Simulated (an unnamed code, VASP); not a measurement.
**Nb in VASP and in the unnamed code**

```
Nb
1.0
     5.23342    0.00000    0.00000
     0.00000    5.23342    0.00000
     0.00000    0.00000    5.23342
Nb
8
Direct
  0.50000 0.50000 0.50000
  0.00000 0.00000 0.00000
  0.25000 0.00000 0.50000
  0.50000 0.25000 0.00000
  0.50000 0.75000 0.00000
  0.75000 0.00000 0.50000
  0.00000 0.50000 0.75000
  0.00000 0.50000 0.25000
```

Alike in both runs: functional PBEsol; k mesh 4 × 4 × 4; occupations gaussian, width 0.1 eV; no spin polarisation.

The unnamed code relaxed the structure, and its values are those at the end. VASP's run is a single point on that final structure, the one shown.

|  | VASP | unnamed code |
| --- | --- | --- |
| version | VASP 6.6.1 | unnamed code |
| potentials or method | VASP PAW PBE potentials, release 64 (Nb_sv) | scalar-relativistic, plane waves, PAW |
| plane-wave cutoff (eV) | 520 | 420 |
| valence electrons in the cell | 104 | 104 |

|  | VASP | unnamed code | unnamed code less VASP |
| --- | --- | --- | --- |
| gap on the k mesh at the Fermi level (eV) | none | none | - |
| pressure (GPa) | -0.2 | 0.0 | +0.24 |

VASP's potentials were made for PBE, not for PBEsol. A gap of «none» marks a metal or a gap that the smearing closes.
